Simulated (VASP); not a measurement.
The system is TiO2.

```
Ti O
1.0
     2.96826    0.00000    0.00000
     0.00021    4.70761    0.00000
     1.48357    0.24235    7.08346
Ti O
3 6
Direct
  0.00337 0.00039 0.00070
  0.34464 0.48026 0.31696
  0.66171 0.52047 0.68450
  0.44004 0.18544 0.12854
  0.77793 0.29773 0.45188
  0.10124 0.30895 0.80624
  0.90650 0.69184 0.19517
  0.22941 0.70301 0.54951
  0.56803 0.81530 0.87283
```

| Property | Result |
| --- | --- |
| Program | VASP 6.6.1 |
| Task | relaxation of cell and atoms |
| Functional | LDA |
| Potentials or basis | VASP PAW LDA potentials, release 64 (Ti_sv, O) |
| Cutoff | 600 eV |
| k mesh | 7 × 5 × 3 |
| Occupations | fermi-dirac, width 0.05 eV |
| Spin | no spin polarisation |

At the start: pressure -7.8 GPa; volume 11.00 Å³/atom.

Question: Where does the relaxation end?

Answer: Over 43 steps the energy falls by 9.7 meV/atom and the volume is 10.60 Å³/atom (-3.6 %); space group C2/m (No. 12, to 0.1 Å) before and after.

Step by step:
```
step  energy change (eV)  largest force (eV/Å)  pressure (GPa)  volume (Å³)
   1              0.0000                0.4179           -7.83        98.98
   3             -0.0821                0.2002           -0.37        96.00
   5             -0.0855                0.1500            0.02        95.61
   7             -0.0862                0.0924           -0.09        95.52
   9             -0.0867                0.0232           -0.01        95.50
  11             -0.0869                0.0127           -0.05        95.45
  13             -0.0870                0.0269            0.08        95.38
  15             -0.0870                0.0122            0.01        95.41
  17             -0.0870                0.0199           -0.04        95.42
  19             -0.0871                0.0123            0.01        95.39
  21             -0.0871                0.0252            0.08        95.35
  23             -0.0872                0.0300           -0.06        95.37
  25             -0.0872                0.0182           -0.01        95.36
  27             -0.0873                0.0156            0.02        95.35
  29             -0.0873                0.0202           -0.01        95.35
  31             -0.0874                0.0319            0.01        95.35
  33             -0.0875                0.0189            0.01        95.36
  35             -0.0875                0.0501           -0.03        95.38
  37             -0.0876                0.0176            0.00        95.37
  39             -0.0877                0.0301            0.08        95.37
  41             -0.0877                0.0129           -0.01        95.40
  43             -0.0877                0.0067           -0.02        95.40
```

Final structure:
```xyz
9
Lattice="2.9303 -0.0001 0.0001 0.0000 4.6332 -0.0267 1.4648 0.1982 7.0255" Properties=species:S:1:pos:R:3 pbc="T T T"
Ti    0.0111    0.0018    0.0049
Ti    1.4755    2.3160    2.2204
Ti    2.9417    2.5192    4.7884
O     1.4774    0.9109    0.8844
O     2.9419    1.4634    3.1477
O     1.4771    1.5578    5.6337
O     2.9422    3.2773    1.3751
O     1.4769    3.3716    3.8610
O     2.9422    3.9243    6.1243
```

Timing: the LDA cell relaxation behind this (9 atoms in its input) took 46 min of wall time on one MPI rank of Intel Xeon 6975P-C (Granite Rapids). Command: `mpirun -np 1 vasp_std > vasp.out`. The host was shared with other jobs, which can slow a run.
